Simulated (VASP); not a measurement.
# Si127Ge (a cell with a defect) in VASP: single point with PBEsol

Aim: the single point of Si127Ge (a cell with a defect) with PBEsol.

Everything below comes from runs of VASP 6.6.1. Logs are shortened: lines on timing, memory, paths and dates and some standing lists are left out, and cuts for length are marked.

## Step 1: The cell of the first run

The cell holds a defect, 128 atoms: a = 15.366 Å, b = 15.366 Å, c = 15.366 Å, α = 60.00°, β = 60.00°, γ = 60.00°.

## Step 2: Single point, PBEsol

INCAR

```
PREC = Accurate ; ENCUT = 410
EDIFF = 1E-6 ; ISMEAR = -1
SIGMA = 0.05 ; LREAL = Auto
LASPH = True ; NELM = 120
ALGO = Normal ; ISIF = 2
LWAVE = False ; LCHARG = False
GGA = PS ; ISYM = -1
NBANDS = 331 ; GGA_COMPAT = False
```

KPOINTS

```
explicit points
1
Reciprocal
  0.25000000   0.25000000   0.25000000 1
```

POSCAR

```
Si127Ge
1.0
    0.0000000000     10.8655790000     10.8655790000
   10.8655790000      0.0000000000     10.8655790000
   10.8655790000     10.8655790000      0.0000000000
Si Ge
127 1
Direct
    0.9999250000      0.0000140000      0.9998470000
    0.4998620000      0.0001200000      0.9999650000
    0.9999800000      0.4999770000      0.9999020000
    0.0000220000      0.0000840000      0.4997120000
    0.2499500000      0.2500370000      0.2497530000
    0.5000560000      0.5000270000      0.9998300000
[... 120 lines left out ...]
    0.5626230000      0.8124580000      0.8125310000
    0.5000830000      0.5000710000      0.4999490000
```

Potentials or basis: VASP PAW PBE potentials, release 64 (Si, Ge_d).

On the command line:

```sh
> cat potpaw_PBE.64/Si/POTCAR potpaw_PBE.64/Ge_d/POTCAR > POTCAR
> mpirun -np 1 vasp_std > vasp.out
```

OUTCAR:

```text
PREC = Accurate
   ENCUT = 410
   EDIFF = 1E-6
   ISMEAR = -1
   LREAL = Auto
   LASPH = True
   NELM = 120
   ISIF = 2
   GGA = PS
   ISYM = -1

 ion  position               nearest neighbor table
   1  1.000  0.000  1.000- 113 2.35  54 2.35  84 2.35  16 2.36
   2  0.500  0.000  1.000-  58 2.35  87 2.35 112 2.35  17 2.36
   3  1.000  0.500  1.000- 118 2.35  60 2.35  80 2.35  18 2.35
   4  0.000  0.000  0.500- 119 2.35  92 2.35  48 2.35  19 2.35
   5  0.250  0.250  0.250-  49 2.35 114 2.35  81 2.35  20 2.35
   6  0.500  0.500  1.000-  62 2.35 115 2.35  21 2.35  82 2.35
[... 120 lines left out ...]
 127  0.563  0.812  0.813-  71 2.35  15 2.35  42 2.35 111 2.35
 128  0.500  0.500  0.500- 122 2.39  56 2.39  89 2.39  27 2.39

IMPORTANT INFORMATION: All symmetrisations will be switched off!
NOSYMM: (Re-)initialisation of all symmetry stuff for point group C_1.

----------------------------------------------------------------------------------------

                                     Primitive cell

  volume of cell :    2565.5981

  direct lattice vectors                    reciprocal lattice vectors
     0.000000000 10.865579000 10.865579000    -0.046016876  0.046016876  0.046016876
    10.865579000  0.000000000 10.865579000     0.046016876 -0.046016876  0.046016876
    10.865579000 10.865579000  0.000000000     0.046016876  0.046016876 -0.046016876

  length of vectors
    15.366249185 15.366249185 15.366249185     0.079703567  0.079703567  0.079703567

  position of ions in fractional coordinates (direct lattice)
     0.999925000  0.000014000  0.999847000
     0.499862000  0.000120000  0.999965000
     0.999980000  0.499977000  0.999902000
     0.000022000  0.000084000  0.499712000
     0.249950000  0.250037000  0.249753000
     0.500056000  0.500027000  0.999830000
[... 120 lines left out ...]
     0.562623000  0.812458000  0.812531000
     0.500083000  0.500071000  0.499949000

  ion indices of the primitive-cell ions
   primitive index   ion index
                 1           1
                 2           2
                 3           3
                 4           4
                 5           5
                 6           6
[... 120 lines left out ...]
               127         127
               128         128

----------------------------------------------------------------------------------------

 KPOINTS: explicit points

Read explicit list of k-points.

 Found      1 k-points:
   k-points           NKPTS =      1   k-points in BZ     NKDIM =      1   number of bands    NBANDS=    331
   number of dos      NEDOS =    301   number of ions     NIONS =    128
   total plane-waves  NPLWV = ******
   dimension x,y,z NGX =   108 NGY =  108 NGZ =  108
   dimension x,y,z NGXF=   216 NGYF=  216 NGZF=  216
   ions per type =             127   1
   NGX,Y,Z   is equivalent  to a cutoff of  11.68, 11.68, 11.68 a.u.
   NGXF,Y,Z  is equivalent  to a cutoff of  23.37, 23.37, 23.37 a.u.
 SYSTEM =  unknown system
   PREC   = accura    normal or accurate (medium, high low for compatibility)
   ISTART =      0    job   : 0-new  1-cont  2-samecut
   ICHARG =      2    charge: 1-file 2-atom 10-const
   ISPIN  =      1    spin polarized calculation?
   LNONCOLLINEAR =      F non collinear calculations
   LSORBIT =      F    spin-orbit coupling
   LASPH  =      T    aspherical Exc in radial PAW
   ENCUT  =  410.0 eV  30.13 Ry    5.49 a.u.  25.37 25.37 25.37*2*pi/ulx,y,z
   NELM   =    120;   NELMIN=  2; NELMDL= -5     # of ELM steps
   EDIFF  = 0.1E-05   stopping-criterion for ELM
   LREAL  =      T    real-space projection
   EDIFFG = 0.1E-04   stopping-criterion for IOM
   NSW    =      0    number of steps for IOM
   IBRION =     -1    ionic relax: 0-MD 1-quasi-New 2-CG
   NFREE  =      0    steps in history (QN), initial steepest desc. (CG)
   ISIF   =      2    stress and relaxation
   ISYM   =     -1    0-nonsym 1-usesym 2-fastsym
   POTIM  = 0.5000    time-step for ionic-motion
   TEBEG  =    0.0;   TEEND  =   0.0 temperature during run
   PSTRESS=    0.0 pullay stress
   NELECT =     522.0000    total number of electrons
   NUPDOWN=      -1.0000    fix difference up-down
   EMIN   =  10.00;   EMAX   =-10.00  energy-range for DOS
   EFERMI =   0.00;   METHOD = LEGACY
   ISMEAR =    -1;   SIGMA  =   0.05  broadening in eV -4-tet -1-fermi 0-gaus
   EFERMI_NEDOS =   21; number of points for ismear=-14 and -15
   IALGO  =     38    algorithm
   IMIX   =      4    mixing-type and parameters
     AMIX     =   0.40;   BMIX     =  1.00
     AMIX_MAG =   1.60;   BMIX_MAG =  1.00
  volume/ion in A,a.u.               =      20.04       135.26
  Fermi-wavevector in a.u.,A,eV,Ry     =   0.962873  1.819565 12.614281  0.927123
  Thomas-Fermi vector in A             =   2.092369
   LORBIT       =      0    0 simple, 1 ext, 2 COOP (PROOUT), +10 PAW based schemes
   GGA     = PS    functional components
   LHFCALC =     F    Hartree Fock is set to
   AEXX    =    0.0000 exact exchange contribution
   IVDW    =     0    specifies the selected vdW correction
   LEPSILON=     F    determine dielectric tensor
   LRPA    =     F    only Hartree local field effects (RPA)
 non-spin polarized calculation
  energy-cutoff  :      410.00
  volume of cell :     2565.60
 maximum number of plane-waves:     48413
 NGX is ok and might be reduce to   108

 number of electron     522.0000020 magnetization

 Free energy of the ion-electron system (eV)
  ---------------------------------------------------
  ext. energy  EPLUGINS =         0.00000000
  ---------------------------------------------------
  free energy    TOTEN  =      -728.77338821 eV

  energy without entropy =     -728.76937850  energy(sigma->0) =     -728.77138335

 E-fermi :   6.0441     XC(G=0):  -9.5486

 val. band max:        5.7131006287   @ k =   0.2500   0.2500   0.2500
 cond. band min:       6.3885636159   @ k =   0.2500   0.2500   0.2500
 fundamental gap:      0.6754629873
 Fermi energy:         6.0440873089

 k-point     1 :       0.2500    0.2500    0.2500
  band No.  band energies     occupation
      1     -18.2610      2.00000
      2     -18.2530      2.00000
      3     -18.2529      2.00000
      4     -18.2283      2.00000
      5     -18.2283      2.00000
      6      -6.1506      2.00000
[... 265 lines left out ...]
    272       6.8488      0.00000
    273       6.8490      0.00000
 [bands above 273 left out]

------------------------ aborting loop because EDIFF is reached ----------------------------------------

  FORCE on cell =-STRESS in cart. coord.  units (eV):
  Direction    XX          YY          ZZ          XY          YZ          ZX
  --------------------------------------------------------------------------------------
  -------------------------------------------------------------------------------------
  Total        8.6440788      8.6416852      8.6446517     -9.7361156     -9.6463529    -10.1620067
  in kB        5.3980970      5.3966022      5.3984548     -6.0800575     -6.0240021     -6.3460201
  external PRESSURE =       5.3977180 kB  Pullay stress =       0.0000000 kB

 VOLUME and BASIS-vectors are now :
 -----------------------------------------------------------------------------
  energy-cutoff  :      410.00
  volume of cell :     2565.60
      direct lattice vectors                 reciprocal lattice vectors
     0.000000000 10.865579000 10.865579000    -0.046016876  0.046016876  0.046016876
    10.865579000  0.000000000 10.865579000     0.046016876 -0.046016876  0.046016876
    10.865579000 10.865579000  0.000000000     0.046016876  0.046016876 -0.046016876

 POSITION                                       TOTAL-FORCE (eV/Angst)
 -----------------------------------------------------------------------------------
     10.86407     21.72868     10.86492        -0.001205      0.010437      0.006479
     10.86650     16.29649      5.43259        -0.007307      0.017421     -0.005820
     16.29705     21.72988     16.29790        -0.017150     -0.000373      0.001104
      5.43057      5.42990      0.00115        -0.002213      0.009519     -0.009010
      5.43051      5.42956      5.43265        -0.007369      0.003382     -0.009257
     16.29681     16.29713     10.86648        -0.003739      0.010772     -0.008163
[... 120 lines left out ...]
     17.65645     14.94184     14.94105         0.012059     -0.007077      0.010188
     10.86580     10.86593     10.86725        -0.012443     -0.006699     -0.009192
 -----------------------------------------------------------------------------------
    total drift:                               -0.008115      0.012222      0.024141

  FREE ENERGIE OF THE ION-ELECTRON SYSTEM (eV)
  ---------------------------------------------------
  free  energy   TOTEN  =      -728.7733882102 eV

  energy  without entropy=     -728.7693784973  energy(sigma->0) =     -728.77138335
```

Wall time 23 min (1 thread of AMD EPYC 9R45 (Zen 5), shared host); peak memory 2 GiB.

What came out:

| Quantity | Value |
| --- | --- |
| Free energy | -728.7734 eV |
| Pressure | 0.5 GPa |
| Largest force | 0.028 eV/Å |
| Band gap on the k mesh | 0.68 eV |

Forces on the atoms (eV/Å):
```
Si  -0.001  0.010  0.006
Si  -0.007  0.017 -0.006
Si  -0.017  0.000  0.001
Si  -0.002  0.010 -0.009
Si  -0.007  0.003 -0.009
Si  -0.004  0.011 -0.008
Si  -0.002  0.012 -0.007
Si  -0.006  0.006 -0.011
Si  -0.008 -0.015 -0.001
Si  -0.010 -0.005  0.000
Si  -0.014 -0.001 -0.009
Si  -0.013  0.005  0.001
Si   0.000  0.006 -0.012
Si  -0.017  0.008 -0.003
Si  -0.013  0.010 -0.007
Si  -0.002 -0.012 -0.001
Si  -0.004 -0.018  0.010
Si   0.014 -0.002  0.001
Si   0.005  0.001  0.001
Si   0.006  0.006  0.002
Si   0.005 -0.007  0.007
Si   0.001 -0.010  0.010
Si   0.003 -0.003  0.011
Si   0.011  0.010  0.003
Si   0.011 -0.001 -0.001
Si   0.020 -0.003  0.005
Si   0.005  0.004  0.014
Si   0.016 -0.005 -0.003
Si   0.002 -0.002  0.004
Si   0.011 -0.006  0.001
Si   0.014 -0.009 -0.004
Si  -0.006  0.009 -0.005
Si  -0.011  0.015 -0.006
Si   0.004  0.009 -0.007
Si   0.000  0.008 -0.008
Si  -0.013 -0.005 -0.007
Si  -0.007  0.002  0.001
Si  -0.009  0.002 -0.012
Si  -0.009 -0.004 -0.006
Si  -0.010 -0.003 -0.004
Si  -0.009  0.012 -0.004
Si  -0.001  0.013 -0.012
Si   0.004  0.006 -0.011
Si  -0.011 -0.003 -0.005
Si  -0.005 -0.008  0.001
Si  -0.010  0.000 -0.026
Si  -0.014  0.003 -0.006
Si   0.002 -0.006  0.006
Si   0.003 -0.008  0.006
Si  -0.005 -0.009  0.010
Si   0.005 -0.007  0.014
Si   0.011  0.010  0.002
Si   0.010 -0.003  0.004
Si   0.005  0.000  0.010
Si   0.008  0.000  0.010
Si   0.011  0.012 -0.004
Si   0.009 -0.009 -0.003
Si   0.003 -0.015  0.012
Si  -0.004  0.000  0.013
Si   0.020  0.000  0.008
Si   0.007 -0.005  0.010
Si   0.009 -0.002  0.011
Si   0.007 -0.006  0.003
Si  -0.003  0.013 -0.008
Si  -0.007  0.004 -0.005
Si  -0.002  0.008 -0.012
Si  -0.007  0.011 -0.002
Si  -0.010  0.004  0.001
Si   0.000 -0.002 -0.006
Si  -0.005 -0.002 -0.002
Si  -0.012  0.010 -0.007
Si  -0.008 -0.002 -0.004
Si  -0.002 -0.006 -0.011
Si  -0.017  0.003 -0.001
Si  -0.003  0.010 -0.004
Si  -0.015 -0.002 -0.004
Si  -0.014 -0.003 -0.014
Si  -0.016 -0.003 -0.015
Si  -0.006  0.006 -0.010
Si   0.013 -0.008  0.003
Si   0.005 -0.002  0.009
Si  -0.002 -0.015  0.013
Si   0.007 -0.010  0.010
Si   0.007  0.001 -0.007
Si   0.008  0.001 -0.002
Si   0.013  0.001 -0.002
Si   0.011 -0.007  0.003
Si   0.013 -0.009  0.005
Si   0.008  0.004  0.018
Si   0.010  0.000  0.004
Si   0.003 -0.010  0.004
Si   0.008 -0.001  0.002
Si   0.015  0.002  0.009
Si   0.016 -0.003  0.007
Si   0.013 -0.003  0.008
Si  -0.008  0.010 -0.003
Si  -0.004  0.015 -0.003
Si  -0.005  0.005 -0.007
Si  -0.008  0.002 -0.006
Si  -0.004  0.004 -0.006
Si   0.002  0.008 -0.005
Si  -0.004  0.009 -0.008
Si   0.001  0.007 -0.006
Si  -0.016 -0.002  0.001
Si  -0.003  0.001 -0.003
Si  -0.014 -0.008 -0.011
Si  -0.004 -0.006  0.011
Si   0.000  0.002 -0.018
Si  -0.010 -0.008 -0.015
Si  -0.018  0.003  0.003
Si  -0.017  0.012 -0.012
Si   0.006 -0.011  0.005
Si   0.003 -0.015  0.001
Si   0.002  0.000  0.006
Si   0.006 -0.008  0.006
Si   0.008  0.000  0.009
Si  -0.003 -0.004  0.012
Si   0.014 -0.003  0.005
Si   0.003 -0.012  0.011
Si   0.012  0.003  0.007
Si   0.010  0.000  0.011
Si   0.005  0.015  0.015
Si   0.011 -0.013  0.004
Si   0.007 -0.004  0.016
Si   0.004 -0.001  0.009
Si   0.014 -0.002  0.003
Si   0.012 -0.007  0.010
Ge  -0.012 -0.007 -0.009
```

Levels at points of the mesh, in eV from the valence-band top:
| k point | band 257 | band 258 | band 259 | band 260 | band 261 | band 262 | band 263 | band 264 | band 265 | band 266 |
| --- | --- | --- | --- | --- | --- | --- | --- | --- | --- | --- |
| (0.25, 0.25, 0.25) | -0.45 | -0.45 | -0.44 | 0.00 | 0.00 | 0.68 | 0.69 | 0.69 | 1.05 | 1.06 |

Caveat: the PAW data sets were made with another functional, which shifts forces and pressure a little.
